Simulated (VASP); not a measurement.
# Sn (I4_1/amd) in VASP: single point with r2SCAN+rVV10

Aim: the single point of Sn with r2SCAN+rVV10.

Everything below comes from runs of VASP 6.6.1. Logs are shortened: lines on timing, memory, paths and dates and some standing lists are left out, and cuts for length are marked.

**1. The cell of the first run**

Symmetry: I4_1/amd, No. 141, tetragonal system. Conventional cell: a = 5.839 Å, b = 5.839 Å, c = 3.188 Å, α = 90.00°, β = 90.00°, γ = 90.00°. Sn (site symmetry -4m2) has 10 Sn at 3.03 to 3.77 Å within 4.0 Å.

**2. Single point, r2SCAN+rVV10**

POSCAR

```
Sn
1.0
   -2.9196440750      2.9196440750      1.5938000000
    2.9196440750     -2.9196440750      1.5938000000
    2.9196440750      2.9196440750     -1.5938000000
Sn
2
Direct
    0.0000000000      0.0000000000      0.0000000000
    0.7500000000      0.2500000000      0.5000000000
```

INCAR.step1

```
  PREC = Accurate
  ENCUT = 550
  ISMEAR = 0
  SIGMA = 0.1
  LREAL = False
  LASPH = True
  NELM = 120
  NBANDS = 21
  GGA = PE
  ALGO = Normal
  EDIFF = 1E-5
  LWAVE = True
  LCHARG = False
  GGA_COMPAT = False
```

INCAR.step2

```
  PREC = Accurate
  ENCUT = 550
  EDIFF = 1E-6
  ISMEAR = 0
  SIGMA = 0.1
  LREAL = False
  LASPH = True
  NELM = 120
  ALGO = Normal
  ISIF = 2
  LWAVE = False
  LCHARG = False
  METAGGA = R2SCAN
  LMIXTAU = True
  LUSE_VDW = True
  IVDW_NL = 2
  BPARAM = 11.95
  CPARAM = 0.0093
  NBANDS = 21
  ISTART = 1
  GGA_COMPAT = False
```

KPOINTS

```
Automatic mesh
0
Gamma
  6 6 6
```

Potentials or basis: VASP PAW PBE potentials, release 64 (Sn_d).

Launch:

```console
$ cat potpaw_PBE.64/Sn_d/POTCAR > POTCAR
$ cp INCAR.step1 INCAR
$ mpirun -np 1 vasp_std > vasp.out
$ cp INCAR.step2 INCAR
$ mpirun -np 1 vasp_std > vasp.out
```

OUTCAR:

```text
PREC = Accurate
   ENCUT = 550
   EDIFF = 1E-6
   ISMEAR = 0
   LREAL = False
   LASPH = True
   NELM = 120
   ISIF = 2
   METAGGA = R2SCAN
   IVDW_NL = 2
   BPARAM = 11.95
   ISTART = 1

 ion  position               nearest neighbor table
   1  0.000  0.000  0.000-   2 3.03   2 3.03   2 3.03   2 3.03
   2  0.750  0.250  0.500-   1 3.03   1 3.03   1 3.03   1 3.03

  LATTYP: Found a body centered tetragonal cell.
 ALAT       =     5.8392881500
 C/A-ratio  =     0.5458884573

  Lattice vectors:

 A1 = (  -2.9196440750,   2.9196440750,   1.5938000000)
 A2 = (   2.9196440750,  -2.9196440750,   1.5938000000)
 A3 = (   2.9196440750,   2.9196440750,  -1.5938000000)

Analysis of symmetry for initial positions (statically):
=====================================================================
 Subroutine PRICEL returns:
 Original cell was already a primitive cell.

 Routine SETGRP: Setting up the symmetry group for a
 body centered tetragonal supercell.

 Subroutine GETGRP returns: Found 16 space group operations
 (whereof  8 operations were pure point group operations)
 out of a pool of 16 trial point group operations.

The static configuration has the point symmetry D_2d.
 The point group associated with its full space group is D_4h.

Analysis of symmetry for dynamics (positions and initial velocities):
=====================================================================
 Subroutine PRICEL returns:
 Original cell was already a primitive cell.

 Routine SETGRP: Setting up the symmetry group for a
 body centered tetragonal supercell.

 Subroutine GETGRP returns: Found 16 space group operations
 (whereof  8 operations were pure point group operations)
 out of a pool of 16 trial point group operations.

The dynamic configuration has the point symmetry D_2d.
 The point group associated with its full space group is D_4h.

 Subroutine INISYM returns: Found 16 space group operations
 (whereof  8 operations are pure point group operations),
 and found     1 'primitive' translations

----------------------------------------------------------------------------------------

                                     Primitive cell

  volume of cell :      54.3443

  direct lattice vectors                    reciprocal lattice vectors
    -2.919644075  2.919644075  1.593800000     0.000000000  0.171253751  0.313715648
     2.919644075 -2.919644075  1.593800000     0.171253751  0.000000000  0.313715648
     2.919644075  2.919644075 -1.593800000     0.171253751  0.171253751  0.000000000

  length of vectors
     4.425928320  4.425928320  4.425928320     0.357414822  0.357414822  0.242189378

  position of ions in fractional coordinates (direct lattice)
     0.000000000  0.000000000  0.000000000
     0.750000000  0.250000000  0.500000000

  ion indices of the primitive-cell ions
   primitive index   ion index
                 1           1
                 2           2

----------------------------------------------------------------------------------------

 KPOINTS: Automatic mesh

Automatic generation of k-mesh.
 Grid dimensions read from file:
 generate k-points for:    6    6    6

 Generating k-lattice:

  Cartesian coordinates                     Fractional coordinates (reciprocal lattice)
     0.000000000  0.028542292  0.052285941     0.166666667 -0.000000000  0.000000000
     0.028542292  0.000000000  0.052285941    -0.000000000  0.166666667  0.000000000
     0.028542292  0.028542292  0.000000000     0.000000000  0.000000000  0.166666667

  Length of vectors
     0.059569137  0.059569137  0.040364896

  Shift w.r.t. Gamma in fractional coordinates (k-lattice)
     0.000000000  0.000000000  0.000000000

 Subroutine IBZKPT returns following result:
 ===========================================

 Found     30 irreducible k-points:

 Following reciprocal coordinates:
            Coordinates               Weight
  0.000000  0.000000  0.000000      1.000000
  0.166667  0.000000 -0.000000      8.000000
  0.333333  0.000000 -0.000000      8.000000
  0.500000  0.000000  0.000000      4.000000
  0.166667  0.166667 -0.000000      8.000000
  0.333333  0.166667  0.000000     16.000000
[... 16 lines left out ...]
 -0.333333 -0.333333  0.166667      8.000000
 -0.166667 -0.333333  0.166667      8.000000
 [... further k-points ...]
   k-points           NKPTS =     30   k-points in BZ     NKDIM =     30   number of bands    NBANDS=     21
   number of dos      NEDOS =    301   number of ions     NIONS =      2
   total plane-waves  NPLWV =  46656
   dimension x,y,z NGX =    36 NGY =   36 NGZ =   36
   dimension x,y,z NGXF=    72 NGYF=   72 NGZF=   72
   ions per type =               2
   NGX,Y,Z   is equivalent  to a cutoff of  13.52, 13.52, 13.52 a.u.
   NGXF,Y,Z  is equivalent  to a cutoff of  27.04, 27.04, 27.04 a.u.
 SYSTEM =  unknown system
   PREC   = accura    normal or accurate (medium, high low for compatibility)
   ISTART =      1    job   : 0-new  1-cont  2-samecut
   ICHARG =      0    charge: 1-file 2-atom 10-const
   ISPIN  =      1    spin polarized calculation?
   LNONCOLLINEAR =      F non collinear calculations
   LSORBIT =      F    spin-orbit coupling
   LASPH  =      T    aspherical Exc in radial PAW
   ENCUT  =  550.0 eV  40.42 Ry    6.36 a.u.   8.46  8.46  8.46*2*pi/ulx,y,z
   NELM   =    120;   NELMIN=  2; NELMDL=  0     # of ELM steps
   EDIFF  = 0.1E-05   stopping-criterion for ELM
   LREAL  =      F    real-space projection
   EDIFFG = 0.1E-04   stopping-criterion for IOM
   NSW    =      0    number of steps for IOM
   IBRION =     -1    ionic relax: 0-MD 1-quasi-New 2-CG
   NFREE  =      0    steps in history (QN), initial steepest desc. (CG)
   ISIF   =      2    stress and relaxation
   ISYM   =      2    0-nonsym 1-usesym 2-fastsym
   POTIM  = 0.5000    time-step for ionic-motion
   TEBEG  =    0.0;   TEEND  =   0.0 temperature during run
   PSTRESS=    0.0 pullay stress
   NELECT =      28.0000    total number of electrons
   NUPDOWN=      -1.0000    fix difference up-down
   EMIN   =  10.00;   EMAX   =-10.00  energy-range for DOS
   EFERMI =   0.00;   METHOD = LEGACY
   ISMEAR =     0;   SIGMA  =   0.10  broadening in eV -4-tet -1-fermi 0-gaus
   EFERMI_NEDOS =   21; number of points for ismear=-14 and -15
   IALGO  =     38    algorithm
   IMIX   =      4    mixing-type and parameters
     AMIX     =   0.40;   BMIX     =  1.00
     AMIX_MAG =   1.60;   BMIX_MAG =  1.00
  volume/ion in A,a.u.               =      27.17       183.37
  Fermi-wavevector in a.u.,A,eV,Ry     =   1.312430  2.480134 23.435677  1.722474
  Thomas-Fermi vector in A             =   2.442823
   LORBIT       =      0    0 simple, 1 ext, 2 COOP (PROOUT), +10 PAW based schemes
   METAGGA = R2SCAN    functional components
   LHFCALC =     F    Hartree Fock is set to
   AEXX    =    0.0000 exact exchange contribution
   IVDW_NL    =     2    kernel type
   BPARAM     =11.9500
   IVDW    =     0    specifies the selected vdW correction
   LEPSILON=     F    determine dielectric tensor
   LRPA    =     F    only Hartree local field effects (RPA)
 non-spin polarized calculation
 Gauss-broadening in eV      SIGMA  =   0.10
  energy-cutoff  :      550.00
  volume of cell :       54.34
 maximum number of plane-waves:      1610
 NGX is ok and might be reduce to    36

 number of electron      27.9999999 magnetization

 Free energy of the ion-electron system (eV)
  ---------------------------------------------------
  ext. energy  EPLUGINS =         0.00000000
  ---------------------------------------------------
  free energy    TOTEN  =       -48.52815204 eV

  energy without entropy =      -48.52358588  energy(sigma->0) =      -48.52586896

 E-fermi :   8.0608     XC(G=0): -11.1510

 val. band max:        8.0000113888   @ k =  -0.3333   0.3333   0.1667
 cond. band min:       8.0803867455   @ k =  -0.1667   0.3333   0.1667
 fundamental gap:      0.0803753568
 Fermi energy:         8.0607794366

 k-point     1 :       0.0000    0.0000    0.0000
  band No.  band energies     occupation
      1     -14.4454      2.00000
      2     -14.3603      2.00000
      3     -14.3045      2.00000
      4     -14.3040      2.00000
      5     -14.1370      2.00000
      6     -14.1370      2.00000
[... 13 lines left out ...]
     20      18.2137      0.00000
     21      18.8472      0.00000

 k-point     2 :       0.1667    0.0000   -0.0000
  band No.  band energies     occupation
      1     -14.4273      2.00000
      2     -14.3075      2.00000
      3     -14.2842      2.00000
      4     -14.2456      2.00000
      5     -14.1713      2.00000
      6     -14.1551      2.00000
[... 13 lines left out ...]
     20      16.4811      0.00000
     21      16.8849      0.00000

 k-point     3 :       0.3333    0.0000   -0.0000
  band No.  band energies     occupation
      1     -14.3880      2.00000
      2     -14.2565      2.00000
      3     -14.2524      2.00000
      4     -14.2397      2.00000
      5     -14.2079      2.00000
      6     -14.1715      2.00000
[... 13 lines left out ...]
     20      14.9846      0.00000
     21      17.9402      0.00000

 k-point     4 :       0.5000    0.0000    0.0000
  band No.  band energies     occupation
      1     -14.3654      2.00000
      2     -14.2907      2.00000
      3     -14.2711      2.00000
      4     -14.2320      2.00000
      5     -14.1903      2.00000
      6     -14.1890      2.00000
[... 13 lines left out ...]
     20      18.0320      0.00000
     21      18.5049      0.00000

 k-point     5 :       0.1667    0.1667   -0.0000
  band No.  band energies     occupation
      1     -14.4014      2.00000
      2     -14.2601      2.00000
      3     -14.2549      2.00000
      4     -14.2055      2.00000
      5     -14.1975      2.00000
      6     -14.1866      2.00000
[... 13 lines left out ...]
     20      15.6868      0.00000
     21      16.1938      0.00000
[... 382 lines left out ...]
     20      18.8841      0.00000
     21      19.9595      0.00000

 k-point    22 :      -0.1667    0.5000    0.1667
  band No.  band energies     occupation
      1     -14.3462      2.00000
      2     -14.2750      2.00000
      3     -14.2399      2.00000
      4     -14.2328      2.00000
      5     -14.1809      2.00000
      6     -14.1725      2.00000
[... 13 lines left out ...]
     20      18.8365      0.00000
     21      18.9064      0.00000

 k-point    23 :      -0.3333   -0.3333    0.1667
  band No.  band energies     occupation
      1     -14.3471      2.00000
      2     -14.2709      2.00000
      3     -14.2104      2.00000
      4     -14.2019      2.00000
      5     -14.1934      2.00000
      6     -14.1706      2.00000
[... 13 lines left out ...]
     20      18.3750      0.00000
     21      19.2761      0.00000

 k-point    24 :      -0.1667   -0.3333    0.1667
  band No.  band energies     occupation
      1     -14.3757      2.00000
      2     -14.2622      2.00000
      3     -14.2515      2.00000
      4     -14.2181      2.00000
      5     -14.2084      2.00000
      6     -14.1878      2.00000
[... 13 lines left out ...]
     20      17.6019      0.00000
     21      19.5320      0.00000

 [... further k-points ...]

------------------------ aborting loop because EDIFF is reached ----------------------------------------

  FORCE on cell =-STRESS in cart. coord.  units (eV):
  Direction    XX          YY          ZZ          XY          YZ          ZX
  --------------------------------------------------------------------------------------
  -------------------------------------------------------------------------------------
  Total        0.2127641      0.2127641     -0.4833826      0.0000000     -0.0000000      0.0000000
  in kB        6.2727125      6.2727125    -14.2510847      0.0000000     -0.0000000      0.0000000
  external PRESSURE =      -0.5685532 kB  Pullay stress =       0.0000000 kB

 VOLUME and BASIS-vectors are now :
 -----------------------------------------------------------------------------
  energy-cutoff  :      550.00
  volume of cell :       54.34
      direct lattice vectors                 reciprocal lattice vectors
    -2.919644075  2.919644075  1.593800000     0.000000000  0.171253751  0.313715648
     2.919644075 -2.919644075  1.593800000     0.171253751  0.000000000  0.313715648
     2.919644075  2.919644075 -1.593800000     0.171253751  0.171253751  0.000000000

 POSITION                                       TOTAL-FORCE (eV/Angst)
 -----------------------------------------------------------------------------------
      0.00000      0.00000      0.00000         0.000000      0.000000     -0.000000
      0.00000      2.91964      0.79690        -0.000000     -0.000000      0.000000
 -----------------------------------------------------------------------------------
    total drift:                               -0.000000      0.000000     -0.000000

  FREE ENERGIE OF THE ION-ELECTRON SYSTEM (eV)
  ---------------------------------------------------
  free  energy   TOTEN  =       -48.5281520355 eV

  energy  without entropy=      -48.5235858762  energy(sigma->0) =      -48.52586896
```

It took 3.8 min on 1 thread of Intel Xeon 8481C, shared host; peak memory 0.4 GiB.

What came out:

```yaml
Free_energy: -48.5282 eV
Pressure: -0.1 GPa
Band_gap_on_the_k_mesh: zero (bands 14 and 15 overlap by 4.10 eV)
```

Levels at points of the mesh, in eV from the Fermi level:
```
           k point  band 12  band 13  band 14  band 15  band 16  band 17
(0.00, 0.00, 0.00)    -3.81    -2.33    -2.33     3.15     6.39     6.39
(0.50, 0.00, 0.00)    -5.81    -2.51    -2.05    -1.46     2.31     2.85
(0.50, 0.50, 0.00)    -9.48     0.38     0.38     1.63     1.63     6.19
(0.50, 0.50, 0.50)    -8.04    -5.22    -5.22     5.12     5.12     9.79
```

Caveat: the k points lie up to 0.37 Å⁻¹ apart, too coarse for converged energies and pressures of a metal; the PAW data sets were made with another functional, which shifts forces and pressure a little; spin-orbit coupling is left out, which moves the levels of the heavy elements.

The gap in the log of VASP goes by the Fermi energy; the results here count the filled bands.